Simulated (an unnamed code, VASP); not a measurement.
## NaAgPtC6N6: VASP beside the unnamed code

```
CELL_PARAMETERS angstrom
0.00000 5.61422 5.61422
5.61422 0.00000 5.61422
5.61422 5.61422 0.00000
ATOMIC_POSITIONS crystal
Na 0.25000 0.25000 0.25000
Ag 0.00000 0.00000 0.00000
Pt 0.50000 0.50000 0.50000
C 0.78336 0.21664 0.21664
C 0.78336 0.21664 0.78336
C 0.78336 0.78336 0.21664
C 0.21664 0.78336 0.78336
C 0.21664 0.78336 0.21664
C 0.21664 0.21664 0.78336
N 0.67874 0.32126 0.32126
N 0.67874 0.32126 0.67874
N 0.67874 0.67874 0.32126
N 0.32126 0.67874 0.67874
N 0.32126 0.67874 0.32126
N 0.32126 0.32126 0.67874
```

Alike in both runs: task single point; functional PBE; k mesh 2 × 2 × 2; occupations gaussian, width 0.1 eV; no spin polarisation.

```csv
,VASP,unnamed code
version,VASP 6.6.1,unnamed code
potentials or method,"VASP PAW PBE potentials, release 64 (Na_sv, Ag_sv_GW, Pt_sv_GW, C, N)","scalar-relativistic, plane waves, PAW"
plane-wave cutoff (eV),1130,420
valence electrons in the cell,100,100
```

|  | VASP | unnamed code | unnamed code less VASP |
| --- | --- | --- | --- |
| gap on the k mesh at the Fermi level (eV) | 1.14 | 1.14 | +0.003 |
| least direct gap on the mesh (eV) | 1.22 | 1.22 | +0.003 |
| pressure (GPa) | 0.2 | 0.0 | -0.25 |
| rms of the force components (eV/Å) | 0.180 | 0.030 | -0.1502 |

Atom by atom the forces differ by 0.177 eV/Å (rms over components). One of these differences is far larger than is usual between the two programs; its cause wasn't traced.

The k mesh is coarse, so the values compare programs but aren't converged. Spin-orbit coupling is off throughout. Noted on VASP's run: the standard files for N, O and F lose accuracy on very short bonds.

Time and hardware:

- unnamed code: 4.7 s of wall time on 1 thread of an Arm Neoverse V2, started by `dft run input.yaml --threads 1 --pin off --max-ram 2560MiB --backend cpu --events-out ev --progress --plain --runs-dir out`.

Each run was timed once on a host shared with other jobs, which can slow it. A run may also have computed things that aren't shown. The unnamed code was a development build. These times show the scale of the cost.
